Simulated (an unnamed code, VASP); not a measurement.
## BaMg3F8 in VASP and in the unnamed code

Contents of INCAR:

```
PREC = Accurate ; ENCUT = 520
EDIFF = 1E-7 ; ISMEAR = -1
SIGMA = 0.02 ; LREAL = False
LASPH = True ; NELM = 60
ALGO = Normal ; ISIF = 2
LWAVE = False ; LCHARG = False
GGA = PE ; NBANDS = 48
```

Contents of KPOINTS:

```
regular mesh
0
Gamma
  4 4 8
```

POSCAR

```
BaMg3F8
1.0
    3.8817729919     -5.5653064110      0.0000000000
    3.8817729919      5.5653064110      0.0000000000
    0.0000000000      0.0000000000      3.3985654597
Ba F Mg
1 8 3
Direct
    0.0000000000      0.0000000000      0.0000000000
    0.3946806656      0.6053193344      0.5000000000
    0.1736241570      0.8263758430      0.5000000000
    0.8726676322      0.5980869117      0.0000000000
    0.5980869117      0.8726676322      0.0000000000
    0.4019130883      0.1273323678      0.0000000000
    0.1273323678      0.4019130883      0.0000000000
    0.8263758430      0.1736241570      0.5000000000
    0.6053193344      0.3946806656      0.5000000000
    0.5000000000      0.0000000000      0.5000000000
    0.0000000000      0.5000000000      0.5000000000
    0.5000000000      0.5000000000      0.0000000000
```

Input for the unnamed code:

```yaml
crystal:
  lattice:
    - [3.8817729919, -5.565306411, 0.0]
    - [3.8817729919, 5.565306411, 0.0]
    - [0.0, 0.0, 3.3985654597]
  atoms:
    - { symbol: Ba, position: [0.0, 0.0, 0.0] }
    - { symbol: F, position: [0.3946806656, 0.6053193344, 0.5] }
    - { symbol: F, position: [0.173624157, 0.826375843, 0.5] }
    - { symbol: Mg, position: [0.5, 0.0, 0.5] }
    - { symbol: F, position: [0.8726676322, 0.5980869117, 0.0] }
    - { symbol: F, position: [0.5980869117, 0.8726676322, 0.0] }
    - { symbol: Mg, position: [0.0, 0.5, 0.5] }
    - { symbol: F, position: [0.4019130883, 0.1273323678, 0.0] }
    - { symbol: F, position: [0.1273323678, 0.4019130883, 0.0] }
    - { symbol: Mg, position: [0.5, 0.5, 0.0] }
    - { symbol: F, position: [0.826375843, 0.173624157, 0.5] }
    - { symbol: F, position: [0.6053193344, 0.3946806656, 0.5] }
kpoints:
  mp_grid: { grid: [4, 4, 8] }
  band_path:
    path:
      - [[0.0, 0.0, 0.0], [-0.5, 0.5, 1.372579362549e-35], [-0.3716247934882, 0.6283752065118, -2.739714845363e-35]]
      - [[0.3716247934882, 0.3716247934882, -1.190440527656e-34], [0.0, 0.0, 0.0], [1.049773717547e-50, 2.635002982578e-51, 0.5], [0.3716247934882, 0.3716247934882, 0.5]]
      - [[-0.3716247934882, 0.6283752065118, 0.5], [-0.5, 0.5, 0.5], [-0.5, 0.5, 1.372579362549e-35]]
      - [[0.0, 0.0, 0.0], [9.569774121525e-18, 0.5, -7.322060060962e-35], [9.569774121525e-18, 0.5, 0.5], [1.049773717547e-50, 2.635002982578e-51, 0.5], [-0.5, 0.5, 0.5]]
    npoints: 10
hamiltonian:
  xc: pbe
scf:
  occupations: { method: fermi_dirac, width: 0.02 }
  n_extra_bands: 7
output:
  forces: true
  stress: true
  eigenvalues: true
  write_density: true
  write_potential: true
  elf: true
  volumetric_format: npy
```

Alike in both runs: task single point; functional PBE; k mesh 4 × 4 × 8; occupations fermi-dirac, width 0.02 eV; no spin polarisation.

```csv
,VASP,unnamed code
version,VASP 6.6.1,unnamed code
potentials or method,"VASP PAW PBE potentials, release 64 (Ba_sv, F, Mg)","plane waves, PAW"
plane-wave cutoff (eV),520,420
valence electrons in the cell,72,96
```

|  | VASP | unnamed code | unnamed code less VASP |
| --- | --- | --- | --- |
| gap on the k mesh at the Fermi level (eV) | 4.67 | 4.79 | +0.117 |
| pressure (GPa) | 3.9 | 3.7 | -0.25 |
| rms of the force components (eV/Å) | 0.022 | 0.041 | +0.0194 |

VASP's potentials hold 72 valence electrons a cell and the unnamed code's 96, so a difference there can come from the potentials and not from the codes.

Spin-orbit coupling is off throughout.

Time and hardware:

|  | VASP | unnamed code |
| --- | --- | --- |
| wall time | not given | 14 s |
| run on | 1 core | 2 threads |
| processor | AMD EPYC 9R14 (Zen 4) | AMD EPYC 7R13 (Zen 3) |
| GPUs | none | 1 NVIDIA H100 GPU |
| launch command | `mpirun -np 1 vasp_std > vasp.out` | not recorded |

Each time is that of a single run on a shared host, so it is rough. A run may also have computed things that aren't shown. The unnamed code was a development build. These times show the scale of the cost.
